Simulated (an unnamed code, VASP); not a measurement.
## SnTeSe: VASP beside the unnamed code

```
Sn Se Te
1.0
     3.99154    0.00000    0.00000
    -1.99577    3.45678    0.00000
     0.00000    0.00000   30.33730
Sn Se Te
1 1 1
Direct
  0.00000 0.00000 0.29925
  0.33333 0.66667 0.34991
  0.66667 0.33333 0.24083
```

Alike in both runs: task single point; functional LDA; k mesh 12 × 12 × 1; occupations fermi-dirac, width 0.02 eV; no spin polarisation.

|  | VASP | unnamed code |
| --- | --- | --- |
| version | VASP 6.6.1 | unnamed code |
| potentials or method | VASP PAW LDA potentials, release 64 (Sn_d, Se, Te) | plane waves, PAW |
| plane-wave cutoff (eV) | 520 | 420 |
| valence electrons in the cell | 26 | 46 |

```tsv
	VASP	unnamed code	unnamed code less VASP
rms of the force components (eV/Å)	0.071	0.078	+0.0069
```

LDA's correlation is that of Perdew and Zunger in VASP and of Perdew and Wang (1992) in the unnamed code. Atom by atom the forces differ by 0.010 eV/Å (rms over components). VASP's potentials hold 26 valence electrons a cell and the unnamed code's 46, so a difference there can come from the potentials and not from the codes. The unnamed code's warnings: xc potential rough in thin density.

Neither program's run includes spin-orbit coupling.

Time and hardware:

|  | VASP | unnamed code |
| --- | --- | --- |
| wall time | not given | 9.6 s |
| run on | 1 core | 2 threads |
| processor | Intel Xeon 6975P-C (Granite Rapids) | AMD EPYC 7R13 (Zen 3) |
| launch command | `mpirun -np 1 vasp_std > vasp.out` | `dft run input.yaml --threads 2 --pin off --max-ram 20275MiB --backend cpu --events-out ev --progress --plain --runs-dir out` |

Each run was timed once on a shared host, so it is rough. A run may also have computed things that aren't shown. The unnamed code was a development build.
